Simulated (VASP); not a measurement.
The system is Be2TeO.

```
O Te Be
1.0
     3.49088    0.00000    0.00000
    -1.74544    3.02319    0.00000
     0.00000    0.00000    5.50699
O Te Be
1 1 2
Direct
  0.66667 0.33333 0.99262
  0.33333 0.66667 0.49754
  0.66667 0.33333 0.70665
  0.33333 0.66667 0.05319
```

Base run:

* Program: VASP 6.6.1
* Functional: r2SCAN
* Potentials or basis: VASP PAW PBE potentials, release 64 (O, Te, Be)
* Cutoff: 660 eV
* k mesh: 6 × 6 × 4
* Occupations: fermi-dirac, width 0.02 eV
* Spin: no spin polarisation

Its results: band gap on the k mesh zero (bands 8 and 9 overlap by 0.10 eV); pressure 0.3 GPa; largest force 0.188 eV/Å.

Question: The run is repeated on the same cell with these changes: functional from r2SCAN to PBEsol; cutoff from 660 eV to 600 eV; k mesh from 6 × 6 × 4 to 6 × 6 × 2. What comes out?

Answer: Band gap on the k mesh zero (bands 8 and 9 overlap by 0.36 eV); pressure -1.0 GPa; largest force 0.225 eV/Å.

Several settings changed at once.

Caveats: some runs use coarse meshes; semilocal functionals underestimate gaps, and a narrow one can read as zero; the PAW data sets were made with another functional, which shifts forces and pressure a little; spin-orbit coupling is left out, which moves the levels of the heavy elements.

Wall time of the runs with 4 atoms in the input: PBEsol single point, 12 s on one MPI rank of Intel Xeon 8481C; r2SCAN single point, 4.4 min on one MPI rank of Intel Xeon (Emerald Rapids). Launch command: `mpirun -np 1 vasp_std > vasp.out`. The times give a sense of scale, and aren't a controlled comparison. The hosts were shared, so the times are rough.
